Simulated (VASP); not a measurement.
# BiTe (Fm-3m) in VASP: further runs

The runs below take BiTe through vibrations by perturbation theory, elastic constants, with PBEsol, PBE.

All numbers are computed with VASP 6.6.1; they aren't measurements. Logs are shortened: lines on timing, memory, paths and dates and some standing lists are left out, and cuts for length are marked.

## (1) The cell of the first run

It takes space group Fm-3m (No. 225, cubic). The conventional cell has a = 6.470 Å, b = 6.470 Å, c = 6.470 Å, α = 90.00°, β = 90.00°, γ = 90.00°. Within 4.3 Å of Bi (site symmetry m-3m) lie 6 Te at 3.23 Å. Te (site symmetry m-3m) has 6 Bi at 3.23 Å within 4.3 Å.

## (2) Vibrations by perturbation theory, PBEsol

The input, INCAR:

```
SYSTEM = BiTe
PREC     = Accurate       ! precision mode
ENCUT    = 520            ! plane-wave cutoff, eV
EDIFF    = 1E-8           ! SCF threshold, eV
ISMEAR   = -1             ! smearing method
SIGMA    = 0.05           ! smearing width, eV
LREAL    = .FALSE.        ! projectors in reciprocal space
LASPH    = .TRUE.         ! aspherical terms in the spheres
NELM     = 60             ! most SCF steps
ALGO     = Normal         ! electronic algorithm
ISIF     = 2              ! what is computed and relaxed
LWAVE    = .FALSE.        ! write WAVECAR
LCHARG   = .TRUE.         ! write CHGCAR
GGA      = PS             ! functional
IBRION   = 8              ! ionic algorithm
NSW      = 1              ! ionic steps
```

The input, KPOINTS:

```
Automatic mesh
0
G
  5 5 5
  0 0 0
```

The input, POSCAR:

```
BiTe
1.0
    0.0000000000      3.2350000000      3.2350000000
    3.2350000000      0.0000000000      3.2350000000
    3.2350000000      3.2350000000      0.0000000000
Bi Te
1 1
Direct
    0.0000000000      0.0000000000      0.0000000000
    0.5000000000      0.5000000000      0.5000000000
```

Potentials or basis: VASP PAW PBE potentials, release 64 (Bi_d, Te).

On the command line:

```console
$ cat potpaw_PBE.64/Bi_d/POTCAR potpaw_PBE.64/Te/POTCAR > POTCAR
$ mpirun -np 1 vasp_std > vasp.out
```

OUTCAR:

```text
SYSTEM = BiTe
   PREC = Accurate
   ENCUT = 520
   EDIFF = 1E-8
   ISMEAR = -1
   LREAL = .FALSE.
   LASPH = .TRUE.
   NELM = 60
   ISIF = 2
   GGA = PS
   IBRION = 8
   NSW = 1

 ion  position               nearest neighbor table
   1  0.000  0.000  0.000-   2 3.23   2 3.23   2 3.23   2 3.23   2 3.23   2 3.23
   2  0.500  0.500  0.500-   1 3.23   1 3.23   1 3.23   1 3.23   1 3.23   1 3.23

  LATTYP: Found a face centered cubic cell.
 ALAT       =     6.4700000000

  Lattice vectors:

 A1 = (   0.0000000000,   3.2350000000,   3.2350000000)
 A2 = (   3.2350000000,   0.0000000000,   3.2350000000)
 A3 = (   3.2350000000,   3.2350000000,   0.0000000000)

Analysis of symmetry for initial positions (statically):
=====================================================================
 Subroutine PRICEL returns:
 Original cell was already a primitive cell.

 Routine SETGRP: Setting up the symmetry group for a
 face centered cubic supercell.

 Subroutine GETGRP returns: Found 48 space group operations
 (whereof 48 operations were pure point group operations)
 out of a pool of 48 trial point group operations.

The static configuration has the point symmetry O_h .

Analysis of symmetry for dynamics (positions and initial velocities):
=====================================================================
 Subroutine PRICEL returns:
 Original cell was already a primitive cell.

 Routine SETGRP: Setting up the symmetry group for a
 face centered cubic supercell.

 Subroutine GETGRP returns: Found 48 space group operations
 (whereof 48 operations were pure point group operations)
 out of a pool of 48 trial point group operations.

The dynamic configuration has the point symmetry O_h .

 Subroutine INISYM returns: Found 48 space group operations
 (whereof 48 operations are pure point group operations),
 and found     1 'primitive' translations

----------------------------------------------------------------------------------------

                                     Primitive cell

  volume of cell :      67.7100
[... 312 lines left out ...]
 -----------------------------------------------------------------------------
  energy-cutoff  :      520.00
  volume of cell :       67.71
      direct lattice vectors                 reciprocal lattice vectors
     0.000000000  3.235000000  3.235000000    -0.154559505  0.154559505  0.154559505
     3.235000000  0.000000000  3.235000000     0.154559505 -0.154559505  0.154559505
     3.235000000  3.235000000  0.000000000     0.154559505  0.154559505 -0.154559505

 POSITION                                       TOTAL-FORCE (eV/Angst)
 -----------------------------------------------------------------------------------
      0.00000      0.00000      0.00000        -0.000000     -0.000000     -0.000000
      3.23500      3.23500      3.23500         0.000000      0.000000      0.000000
 -----------------------------------------------------------------------------------
    total drift:                               -0.000000      0.000000      0.000000

  FREE ENERGIE OF THE ION-ELECTRON SYSTEM (eV)
  ---------------------------------------------------
  free  energy   TOTEN  =        -7.9832173155 eV

  energy  without entropy=       -7.9680280693  energy(sigma->0) =       -7.97562269

[... ionic steps 2 to 3 ...]

--------------------------------------- Ionic step        4  -------------------------------------------

------------------------ aborting loop because EDIFF is reached ----------------------------------------

[... ionic steps 5 to 6 ...]

--------------------------------------- Ionic step        7  -------------------------------------------

 Free energy of the ion-electron system (eV)
  ---------------------------------------------------
  ---------------------------------------------------
  free energy    TOTEN  =        -0.04635711 eV

  energy without entropy =       -0.04635711

------------------------ aborting loop because EDIFF is reached ----------------------------------------

 INTERNAL STRAIN TENSOR  FOR ION    2  DIRECTION 1   (eV/Angst):
 -----------------------------------------------------------------------------
     0.02067 -0.00000  0.00000
     0.00000 -0.00471  0.00000
     0.00000  0.00000 -0.00471

 INTERNAL STRAIN TENSOR FOR ION    2 for displacements in x,y,z  (eV/Angst):
          X           Y           Z          XY          YZ          ZX
  --------------------------------------------------------------------------------
  x     0.00000     0.00000     0.00000     0.00000     0.00000     0.00000
  y     0.00000     0.00000     0.00000     0.00000     0.00000     0.00000
  z     0.00000     0.00000     0.00000     0.00000     0.00000     0.00000

 SECOND DERIVATIVES (NOT SYMMETRIZED)
 ------------------------------------
               1X          1Y          1Z          2X          2Y          2Z
  1X    -3.261374    0.000000    0.000000    3.261374    0.000000    0.000000
  1Y     0.000000   -3.261374    0.000000    0.000000    3.261374    0.000000
  1Z     0.000000    0.000000   -3.261374    0.000000    0.000000    3.261374
  2X     3.258160    0.000000    0.000000   -3.258160    0.000000    0.000000
  2Y     0.000000    3.258160    0.000000    0.000000   -3.258160    0.000000
  2Z     0.000000    0.000000    3.258160    0.000000    0.000000   -3.258160

 Eigenvectors and eigenvalues of the dynamical matrix
 ----------------------------------------------------

   1 f  =    3.170915 THz    19.923447 2PiTHz  105.770340 cm-1    13.113845 meV
             X         Y         Z           dx          dy          dz
      0.000000  0.000000  0.000000     0.000000    0.000000   -0.615906
      3.235000  3.235000  3.235000     0.000000    0.000000    0.787820
[... 21 lines left out ...]
   6 f/i=    0.000758 THz     0.004765 2PiTHz    0.025299 cm-1     0.003137 meV
             X         Y         Z           dx          dy          dz
      0.000000  0.000000  0.000000     0.000000    0.000000    0.787820
      3.235000  3.235000  3.235000     0.000000    0.000000    0.615906

--------------------------------------------------------------------------------------------------------

 ELASTIC MODULI CONTR FROM IONIC RELAXATION (kBar)
 Direction    XX          YY          ZZ          XY          YZ          ZX
 --------------------------------------------------------------------------------
 XX           0.0000      0.0000      0.0000      0.0000      0.0000      0.0000
 YY           0.0000      0.0000      0.0000      0.0000      0.0000      0.0000
 ZZ           0.0000      0.0000      0.0000      0.0000      0.0000      0.0000
 XY           0.0000      0.0000      0.0000      0.0000      0.0000      0.0000
 YZ           0.0000      0.0000      0.0000      0.0000      0.0000      0.0000
 ZX           0.0000      0.0000      0.0000      0.0000      0.0000      0.0000
 --------------------------------------------------------------------------------
```

OSZICAR:

```text
N       E                     dE             d eps       ncg     rms          rms(c)
DAV:   1     0.157861038340E+03    0.15786E+03   -0.10069E+04   280   0.143E+03
DAV:   2     0.302944204918E+01   -0.15483E+03   -0.15287E+03   310   0.367E+02
DAV:   3    -0.773848608689E+01   -0.10768E+02   -0.10570E+02   364   0.103E+02
[... 42 lines left out ...]
RMM:   7    -0.463578303466E-01    0.19923E-05   -0.10212E-07   904   0.107E-03    0.217E-04
RMM:   8    -0.463570773356E-01    0.75301E-06    0.45860E-07   903   0.538E-04    0.155E-04
RMM:   9    -0.463571016900E-01   -0.24354E-07   -0.48116E-07   979   0.142E-04    0.642E-05
RMM:  10    -0.463570944796E-01    0.72104E-08   -0.12606E-07   950   0.418E-05    0.101E-05
RMM:  11    -0.463571024092E-01   -0.79295E-08   -0.13618E-07   959   0.141E-05    0.267E-06
RMM:  12    -0.463571059005E-01   -0.34913E-08    0.64698E-10   716   0.465E-06    0.888E-07
 Linear response finished
```

stdout:

```text
POSCAR found type information on POSCAR BiTe
 POSCAR found :  2 types and       2 ions
 scaLAPACK will be used
 -----------------------------------------------------------------------------
|                                                                             |
|                                                                             |
|     You enforced a specific xc type in the INCAR file but a different       |
|     I HOPE YOU KNOW WHAT YOU ARE DOING!                                     |
|                                                                             |
 -----------------------------------------------------------------------------

 LDA part: xc-table for (Slater+PW92), standard interpolation
 POSCAR, INCAR and KPOINTS ok, starting setup
 FFT: planning ... GRIDC
 FFT: planning ... GRID_SOFT
 FFT: planning ... GRID
 WAVECAR not read
 entering main loop
 Linear response reoptimize wavefunctions to high precision
 Linear response DOF=           2
 Linear response progress:
 first order change of Fermi-energy   0.31695E-03
 force on displaced ion       1 direction 1 :  -3.261   0.000   0.000
 Linear response progress:
 first order change of Fermi-energy  -0.34385E-03
 force on displaced ion       2 direction 1 :  -3.258   0.000   0.000
 Linear response finished
```

Run time: 3.4 min. Hardware: 1 thread of Intel Xeon 8259CL, shared host; peak memory 0.26 GiB.

Results:

```yaml
Highest_phonon_frequency_at_Γ_LO-TO_splitting_left_out: 106 cm⁻¹
```

Phonon frequencies in cm⁻¹ (negative: imaginary):
```tsv
q point	frequencies
(0.000, 0.000, 0.000)	0 0 0 106 106 106
```

Caveat: the cell stands under pressure or tension, which shifts response properties; the PAW data sets were made with another functional, which shifts forces and pressure a little; spin-orbit coupling is left out, which moves the levels of the heavy elements.

## (3) Elastic constants, PBE

The input, INCAR:

```
SYSTEM = BiTe
  PREC = Accurate
  ENCUT = 600
  EDIFF = 1E-8
  ISMEAR = -1
  SIGMA = 0.05
  LREAL = .False.
  LASPH = .True.
  NELM = 100
  ALGO = Normal
  ISIF = 3
  LWAVE = .False.
  LCHARG = .True.
  GGA = PE
  IBRION = 6
  NFREE = 2
  POTIM = 0.015
  NSW = 1
```

The input, KPOINTS:

```
regular mesh
0
Gamma
  5 5 5
  0 0 0
```

POSCAR is that of step 2.

Potentials or basis: VASP PAW PBE potentials, release 64 (Bi_d, Te).

On the command line:

```console
$ cat potpaw_PBE.64/Bi_d/POTCAR potpaw_PBE.64/Te/POTCAR > POTCAR
$ mpirun -np 1 vasp_std > vasp.out
```

It took 17 min on 1 thread of Intel Xeon 8259CL, shared host; peak memory 0.29 GiB.

The run converged. Its results:

```yaml
Elastic_constants_C11_C12_C44: 99, 28, 4 GPa
Voigt_bulk_modulus: 52 GPa
Highest_phonon_frequency_at_Γ_LO-TO_splitting_left_out: 108 cm⁻¹
```

Phonon frequencies in cm⁻¹ (negative: imaginary):
| q point | frequencies |
| --- | --- |
| (0.000, 0.000, 0.000) | 0 0 0 108 108 108 |

Elastic tensor in Voigt notation (GPa, in the Cartesian axes of the cell as first typed):
```
99 28 28  0  0  0
28 99 28  0  0  0
28 28 99  0  0  0
 0  0  0  4  0  0
 0  0  0  0  4  0
 0  0  0  0  0  4
```

Clamped-ion elastic tensor (GPa):
```
99 28 28  0  0  0
28 99 28  0  0  0
28 28 99  0  0  0
 0  0  0  4  0  0
 0  0  0  0  4  0
 0  0  0  0  0  4
```

Note on the elastic constants: the cell is under a pressure of 0.64 GPa, the mean of the first three numbers on OUTCAR's first "in kB" line. By the convention of its IBRION = 6 tables, VASP leaves the pressure out of the nine constants of the upper-left block (C11, C12, …, C33). The slopes of stress against strain, which give the moduli and decide stability, include it. So 0.64 GPa was added to those nine, and the others, such as C44, are unchanged.

Caveat: spin-orbit coupling is left out, which moves the levels of the heavy elements.

## (4) Elastic constants, PBEsol

The input, INCAR:

```
PREC = Accurate
ENCUT = 600
EDIFF = 1E-8
ISMEAR = -1
SIGMA = 0.05
LREAL = False
LASPH = True
NELM = 100
ALGO = Normal
ISIF = 3
LWAVE = False
LCHARG = True
GGA = PS
NBANDS = 18
IBRION = 6
NFREE = 2
POTIM = 0.015
NSW = 1
```

The input, KPOINTS:

```
Automatic mesh
0
Gamma
  5 5 5
```

POSCAR is that of step 3.

On the command line:

```console
$ cat potpaw_PBE.64/Bi_d/POTCAR potpaw_PBE.64/Te/POTCAR > POTCAR
$ mpirun -np 1 vasp_std > vasp.out
```

Run time: 16 min. Hardware: 1 thread of Intel Xeon 8259CL, shared host; peak memory 0.32 GiB.

Results (log left out):

- Elastic constants C11, C12, C44: 91, 25, 4 GPa
- Voigt bulk modulus: 47 GPa
- Highest phonon frequency at Γ, LO-TO splitting left out: 106 cm⁻¹

Phonon frequencies in cm⁻¹ (negative: imaginary):
```tsv
q point	frequencies
(0.000, 0.000, 0.000)	0 0 0 106 106 106
```

Elastic tensor in Voigt notation (GPa, in the Cartesian axes of the cell as first typed):
```
91 25 25  0  0  0
25 91 25  0  0  0
25 25 91  0  0  0
 0  0  0  4  0  0
 0  0  0  0  4  0
 0  0  0  0  0  4
```

Clamped-ion elastic tensor (GPa):
```
91 25 25  0  0  0
25 91 25  0  0  0
25 25 91  0  0  0
 0  0  0  4  0  0
 0  0  0  0  4  0
 0  0  0  0  0  4
```

Note on the elastic constants: here the cell is under a tension of 1.8 GPa (a pressure of −1.8 GPa), so 1.8 GPa was taken from the nine constants of the upper-left block (C11, C12, …, C33). That makes C11 91 GPa in place of 92, and the Voigt bulk modulus 47 GPa in place of 49.

Caveat: the cell is under stress, which shifts elastic constants; the PAW data sets were made with another functional, which shifts forces and pressure a little; spin-orbit coupling is left out, which moves the levels of the heavy elements.
